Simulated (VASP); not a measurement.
Here is a VASP 6.6.1 calculation.

INCAR

```
SYSTEM = HfO2
  PREC = Accurate
  ENCUT = 600
  EDIFF = 1E-6
  ISMEAR = 0
  SIGMA = 0.1
  LREAL = .False.
  LASPH = .True.
  NELM = 120
  ALGO = Normal
  ISIF = 2
  LWAVE = .False.
  LCHARG = .False.
  GGA = CA
  NBANDS = 18
  GGA_COMPAT = .False.
```

File KPOINTS:

```
Automatic mesh
0
Gamma
  6 6 6
  0 0 0
```

The input POSCAR:

```
HfO2
1.0
    0.0000000000      2.5150000000      2.5150000000
    2.5150000000      0.0000000000      2.5150000000
    2.5150000000      2.5150000000      0.0000000000
Hf O
1 2
Direct
    0.0000000000      0.0000000000      0.0000000000
    0.2500000000      0.2500000000      0.2500000000
    0.7500000000      0.7500000000      0.7500000000
```

Potentials or basis: VASP PAW LDA potentials, release 64 (Hf_pv, O).

Run with:

```bash
$ cat potpaw_LDA.64/Hf_pv/POTCAR potpaw_LDA.64/O/POTCAR > POTCAR
$ mpirun -np 1 vasp_std > vasp.out
```

Predict the pressure.

-8.1 GPa.

What does it give for the band gap on the k mesh?

3.66 eV.

Caveat: the cell stands under tension; spin-orbit coupling is left out, which moves the levels of the heavy elements. A k mesh can miss the band edges.

Time and hardware: the LDA single point behind this (3 atoms in its input) took 13 s (wall time) on one MPI rank of Intel Xeon 8481C. The host was shared with other jobs, which can slow a run.
